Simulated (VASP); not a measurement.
A run of VASP 6.6.1 is set up as follows.

File INCAR:

```
  ALGO = Normal
  EDIFF = 1E-6
  ENCUT = 750
  GGA = PE
  GGA_COMPAT = False
  ISIF = 2
  ISMEAR = 0
  LASPH = True
  LCHARG = True
  LELF = True
  LMAXMIX = 6
  LREAL = False
  LVHAR = True
  LWAVE = False
  NBANDS = 24
  NELM = 200
  PREC = Accurate
  SIGMA = 0.15
```

Contents of KPOINTS:

```
k-points
0
Gamma
  3 3 3
```

POSCAR

```
LiTmH4
1.0
    0.0000000000      2.9187478119      2.9187478119
    2.9187478119      0.0000000000      2.9187478119
    2.9187478119      2.9187478119      0.0000000000
Li Tm H
1 1 4
Direct
    0.2500000000      0.2500000000      0.2500000000
    0.0000000000      0.0000000000      0.0000000000
    0.6250937897      0.6250937897      0.6250937897
    0.6250937897      0.6250937897      0.1247186308
    0.6250937897      0.1247186308      0.6250937897
    0.1247186308      0.6250937897      0.6250937897
```

Potentials or basis: VASP PAW PBE potentials, release 64 (Li_sv, Tm, H).

Run with:

```sh
$ cat potpaw_PBE.64/Li_sv/POTCAR potpaw_PBE.64/Tm/POTCAR potpaw_PBE.64/H/POTCAR > POTCAR
$ mpirun -np 1 vasp_std > vasp.out
```

Problem. What does it give for the pressure?

Solution. 0.2 GPa.

Problem. Predict the band gap on the k mesh.

Solution. Zero (band 15 reaches 1.89 eV, above the bottom of band 16 at 1.54 eV).

Forces in eV/Å, atoms in the order of the input:
```
Li   0.000  0.000  0.000
Tm   0.000  0.000  0.000
H    0.021  0.021  0.021
H   -0.021 -0.021  0.021
H   -0.021  0.021 -0.021
H    0.021 -0.021 -0.021
```

Caveat: the k points lie up to 0.62 Å⁻¹ apart; spin-orbit coupling is left out, which moves the levels of the heavy elements; without U or exact exchange the f levels are misplaced, which can close gaps and shift moments and volumes. Spin polarisation is off, so any magnetic state and its effect on volume and gap are missing.

Timing: the PBE single point behind this (6 atoms in its input) needed 47 s of wall time on one MPI rank of Intel Xeon Platinum 8488C (Sapphire Rapids). The host was shared with other jobs, which can slow a run.
